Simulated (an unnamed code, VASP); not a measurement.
## Two plane-wave programs on Ta

```
Ta
1.0
     3.03079    0.00000    0.00000
    -1.51539    2.62474    0.00000
     0.00000    0.00000   10.33638
Ta
4
Direct
  0.00000 0.00000 0.00000
  0.00000 0.00000 0.50000
  0.33333 0.66667 0.25000
  0.66667 0.33333 0.75000
```

Alike in both runs: task single point; functional revPBE; k mesh 14 × 14 × 4; occupations fermi-dirac, width 0.1 eV; no spin polarisation.

|  | VASP | unnamed code |
| --- | --- | --- |
| version | VASP 6.6.1 | unnamed code |
| potentials or method | VASP PAW PBE potentials, release 64 (Ta_pv) | plane waves (420 eV) with PAW, scalar-relativistic |
| plane-wave cutoff (eV) | 520 | 420 |
| valence electrons in the cell | 44 | 52 |

```csv
,VASP,unnamed code,unnamed code less VASP
pressure (GPa),-12.3,-12.3,+0.05
```

VASP's potentials were made for PBE, not for revPBE. VASP's potentials hold 44 valence electrons a cell and the unnamed code's 52, so a difference there can come from the potentials and not from the codes.

Spin-orbit coupling is off throughout.
